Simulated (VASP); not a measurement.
# Pt16CO in VASP: further runs, part 2 of 3

VASP 6.6.1. The steps go on from the part before.

## (3) Single point, PBEsol

Contents of INCAR:

```
PREC = Accurate
ENCUT = 520
EDIFF = 1E-7
ISMEAR = -1
SIGMA = 0.1
LREAL = Auto
LASPH = True
NELM = 80
ALGO = Normal
ISIF = 2
LWAVE = False
LCHARG = False
GGA = PS
NBANDS = 100
```

Contents of KPOINTS:

```
Automatic mesh
0
Gamma
  2 2 1
```

Contents of POSCAR:

```
Pt16CO
1.0
    5.5437170000      0.0000000000      0.0000000000
    2.7718590000      4.8010000000      0.0000000000
    0.0000000000      0.0000000000     20.7896390000
Pt C O
16 1 1
Direct
    0.0000000000      0.0000000000      0.0481008833
    0.5000074860      0.0000000000      0.0481008833
   -0.0000053213      0.5000000000      0.0481008833
    0.5000021646      0.5000000000      0.0481008833
    0.1630267970      0.1662153718      0.1660971602
    0.6744145099      0.1585711310      0.1563326809
    0.1637508226      0.6732347428      0.1632928787
    0.6662822632      0.6639658404      0.1737500108
   -0.1556822486      0.3321807957      0.2790139838
    0.3522185962      0.3336388252      0.2673543297
   -0.1593747422      0.8351176838      0.2773496933
    0.3360659201      0.8397417205      0.2793939808
    0.0116993618      0.0054988544      0.3876161582
    0.5084013511      0.0194334514      0.3869042651
    0.0243779612      0.5014163716      0.3864905976
    0.5028055611      0.4930222870      0.3889100720
    1.4414434269     -0.3546552801      0.8774515036
    1.3871653056     -0.1977921266      0.9313437333
```

Potentials or basis: VASP PAW PBE potentials, release 64 (Pt, C, O).

Started as:

```bash
> cat potpaw_PBE.64/Pt/POTCAR potpaw_PBE.64/C/POTCAR potpaw_PBE.64/O/POTCAR > POTCAR
> mpirun -np 1 vasp_std > vasp.out
```

OUTCAR:

```text
PREC = Accurate
   ENCUT = 520
   EDIFF = 1E-7
   ISMEAR = -1
   LREAL = Auto
   LASPH = True
   NELM = 80
   ISIF = 2
   GGA = PS

 ion  position               nearest neighbor table
   1  0.000  0.000  0.048-   6 2.74   2 2.77   3 2.77   4 2.77   4 2.77   3 2.77   2 2.77   7 2.86
                             5 2.92
   2  0.500  0.000  0.048-   6 2.76   1 2.77   3 2.77   4 2.77   4 2.77   3 2.77   1 2.77   5 2.94
                             8 3.07
   3  1.000  0.500  0.048-   4 2.77   2 2.77   1 2.77   1 2.77   2 2.77   4 2.77   7 2.89   5 2.93
                             8 3.06
   4  0.500  0.500  0.048-   3 2.77   2 2.77   1 2.77   1 2.77   2 2.77   3 2.77   6 2.78   7 2.89
                             8 3.06
   5  0.163  0.166  0.166-  10 2.71   7 2.73   6 2.74   8 2.76   8 2.79   9 2.80   7 2.81   6 2.82
                            12 2.83   1 2.92   3 2.93   2 2.94
   6  0.674  0.159  0.156-   7 2.71   5 2.74   1 2.74   2 2.76  10 2.78   4 2.78   8 2.79   8 2.80
                             5 2.82   7 2.85  11 2.96   9 3.04
   7  0.164  0.673  0.163-   6 2.71  10 2.71   5 2.73   8 2.77   8 2.79   5 2.81  11 2.83   6 2.85
                             1 2.86   4 2.89   3 2.89  12 2.91
   8  0.666  0.664  0.174-   9 2.71  12 2.71  11 2.72   5 2.76   7 2.77   6 2.79   5 2.79   7 2.79
                             6 2.80   4 3.06   3 3.06   2 3.07
   9  0.844  0.332  0.279-   8 2.71  12 2.73  10 2.73  13 2.75  11 2.77  11 2.78  15 2.79   5 2.80
                            16 2.81  12 2.82  10 2.83   6 3.04
  10  0.352  0.334  0.267-   7 2.71   5 2.71   9 2.73  11 2.74  12 2.77   6 2.78  12 2.80  11 2.82
                             9 2.83  14 2.91  16 2.93  15 2.93
  11  0.841  0.835  0.277-   8 2.72  10 2.74  12 2.76   9 2.77   9 2.78  15 2.78  14 2.78  12 2.78
                            10 2.82  13 2.82   7 2.83   6 2.96
  12  0.336  0.840  0.279-   8 2.71   9 2.73  13 2.74  11 2.76  10 2.77  11 2.78  10 2.80  14 2.80
                             9 2.82  16 2.82   5 2.83   7 2.91
  13  0.012  0.005  0.388-  12 2.74   9 2.75  14 2.75  15 2.76  16 2.76  16 2.78  15 2.79  14 2.79
                            11 2.82
  14  0.508  0.019  0.387-  16 2.61  15 2.68  13 2.75  11 2.78  13 2.79  12 2.80  15 2.87  10 2.91
                            16 2.93
  15  0.024  0.501  0.386-  16 2.63  14 2.68  13 2.76  11 2.78  13 2.79   9 2.79  14 2.87  16 2.92
                            10 2.93
  16  0.503  0.493  0.389-  14 2.61  15 2.63  13 2.76  13 2.78   9 2.81  12 2.82  15 2.92  10 2.93
[... 184 lines left out ...]
  volume of cell :      553.32
 maximum number of plane-waves:     14927
 NGX is ok and might be reduce to    42

 number of electron     170.0000009 magnetization

 Free energy of the ion-electron system (eV)
  ---------------------------------------------------
  ext. energy  EPLUGINS =         0.00000000
  ---------------------------------------------------
  free energy    TOTEN  =      -120.41375086 eV

  energy without entropy =     -119.46464148  energy(sigma->0) =     -119.93919617

 E-fermi :   2.1006     XC(G=0):  -7.4286

 val. band max:        2.0815264306   @ k =   0.5000   0.5000   0.0000
 cond. band min:       2.1161308304   @ k =   0.5000   0.5000   0.0000
 fundamental gap:      0.0346043998
 Fermi energy:         2.1006407257

 k-point     1 :       0.0000    0.0000    0.0000
  band No.  band energies     occupation
      1     -19.3379      2.00000
      2      -7.5411      2.00000
      3      -7.3355      2.00000
      4      -6.2173      2.00000
      5      -5.2424      2.00000
      6      -5.0544      2.00000
[... 389 lines left out ...]
     96       4.1396      0.00000
     97       4.2774      0.00000
 [bands above 97 left out]

------------------------ aborting loop because EDIFF is reached ----------------------------------------

  FORCE on cell =-STRESS in cart. coord.  units (eV):
  Direction    XX          YY          ZZ          XY          YZ          ZX
  --------------------------------------------------------------------------------------
  -------------------------------------------------------------------------------------
  Total      -32.6477988    -37.3676158    -11.9711979     -0.1730390     -6.7278475     -0.5527503
  in kB      -94.5332919   -108.1997521    -34.6631866     -0.5010428    -19.4808103     -1.6005153
  external PRESSURE =     -79.1320769 kB  Pullay stress =       0.0000000 kB

 VOLUME and BASIS-vectors are now :
 -----------------------------------------------------------------------------
  energy-cutoff  :      520.00
  volume of cell :      553.32
      direct lattice vectors                 reciprocal lattice vectors
     5.543717000  0.000000000  0.000000000     0.180384388 -0.104144989  0.000000000
     2.771859000  4.801000000  0.000000000     0.000000000  0.208289940  0.000000000
     0.000000000  0.000000000 20.789639000     0.000000000  0.000000000  0.048100883

 POSITION                                       TOTAL-FORCE (eV/Angst)
 -----------------------------------------------------------------------------------
      0.00000      0.00000      1.00000         0.116630     -0.025607      0.068632
      2.77190      0.00000      1.00000        -0.079425     -0.108176      0.494624
      6.92962      2.40050      1.00000        -0.105089      0.001237      0.682751
      4.15780      2.40050      1.00000         0.086733      0.107618      0.440222
      1.36450      0.79800      3.45310         0.236093      0.099670     -0.559232
      4.17830      0.76130      3.25010        -0.344894      0.407575      0.795647
[... 10 lines left out ...]
      4.23604      3.09830     18.24190         1.112151      6.138373      9.123191
      4.36994      3.85140     19.36230        -1.147403     -6.174475     -9.469173
 -----------------------------------------------------------------------------------
    total drift:                               -0.001708     -0.008007      0.041178

  FREE ENERGIE OF THE ION-ELECTRON SYSTEM (eV)
  ---------------------------------------------------
  free  energy   TOTEN  =      -120.4137508616 eV

  energy  without entropy=     -119.4646414757  energy(sigma->0) =     -119.93919617
```

OSZICAR:

```text
N       E                     dE             d eps       ncg     rms          rms(c)
DAV:   1     0.112682570276E+04    0.11268E+04   -0.79476E+04   800   0.151E+03
DAV:   2    -0.428980186910E+02   -0.11697E+04   -0.11002E+04   916   0.308E+02
DAV:   3    -0.124151035344E+03   -0.81253E+02   -0.74640E+02  1032   0.708E+01
DAV:   4    -0.128187056284E+03   -0.40360E+01   -0.38289E+01  1032   0.148E+01
[... 32 lines left out ...]
DAV:  37    -0.120413749438E+03   -0.75708E-06   -0.40234E-08   528   0.614E-04    0.801E-04
DAV:  38    -0.120413750181E+03   -0.74216E-06   -0.33215E-08   492   0.666E-04    0.626E-04
DAV:  39    -0.120413750648E+03   -0.46732E-06   -0.34953E-08   504   0.491E-04    0.243E-04
DAV:  40    -0.120413750826E+03   -0.17790E-06   -0.20381E-08   492   0.245E-04    0.280E-04
DAV:  41    -0.120413750862E+03   -0.35792E-07   -0.70984E-09   456   0.219E-04
   1 F= -.12041375E+03 E0= -.11993920E+03  d E =-.949109E+00
```

stdout:

```text
POSCAR found type information on POSCAR PtC O
 POSCAR found :  3 types and      18 ions
 scaLAPACK will be used
 -----------------------------------------------------------------------------
|                                                                             |
|                                                                             |
|     You enforced a specific xc type in the INCAR file but a different       |
|     I HOPE YOU KNOW WHAT YOU ARE DOING!                                     |
|                                                                             |
 -----------------------------------------------------------------------------

 LDA part: xc-table for (Slater+PW92), standard interpolation
 POSCAR, INCAR and KPOINTS ok, starting setup
 FFT: planning ... GRIDC
 FFT: planning ... GRID_SOFT
 FFT: planning ... GRID
 WAVECAR not read
 entering main loop
```

Run time: 16 min. Hardware: 1 thread of Intel Xeon Platinum 8375C at 2.90GHz (Ice Lake), shared host; peak memory 0.67 GiB.

What came out:

* Free energy: -120.4138 eV
* Largest force: 11.362 eV/Å
* Band gap on the k mesh: zero (bands 85 and 86 overlap by 0.45 eV)

Forces on the atoms (eV/Å):
```
Pt   0.117 -0.026  0.069
Pt  -0.079 -0.108  0.495
Pt  -0.105  0.001  0.683
Pt   0.087  0.108  0.440
Pt   0.236  0.100 -0.559
Pt  -0.345  0.408  0.796
Pt  -0.056 -0.441 -0.200
Pt   0.041  0.022 -1.500
Pt  -0.078  0.174 -0.437
Pt  -0.151  0.025  0.822
Pt   0.154  0.023 -0.445
Pt   0.177 -0.256 -0.332
Pt   0.045 -0.028  0.509
Pt  -0.351 -1.117  0.100
Pt  -0.931  0.258  0.054
Pt   1.274  0.894 -0.148
C    1.112  6.138  9.123
O   -1.147 -6.174 -9.469
```

Levels at points of the mesh, in eV from the Fermi level:
```tsv
k point	band 83	band 84	band 85	band 86	band 87	band 88	band 89	band 90	band 91	band 92
(0.00, 0.00, 0.00)	0.16	0.31	0.33	0.42	0.44	0.46	0.48	0.60	0.75	0.83
(0.50, 0.00, 0.00)	-0.42	-0.18	-0.15	-0.13	-0.10	0.04	0.12	0.16	0.20	1.20
(0.50, 0.50, 0.00)	-0.45	-0.17	-0.12	-0.08	-0.02	0.02	0.09	0.12	0.19	1.19
(0.00, 0.50, 0.00)	-0.45	-0.19	-0.14	-0.11	-0.08	0.06	0.11	0.15	0.19	1.27
```

Caveat: the k points lie up to 0.65 Å⁻¹ apart; there is no dipole correction, which matters where the two faces differ; the PAW data sets were made with another functional, which shifts forces and pressure a little; spin-orbit coupling is left out, which moves the levels of the heavy elements.

[end of part 2 of 3]

The gap in the log of VASP goes by the Fermi energy; the results here count the filled bands.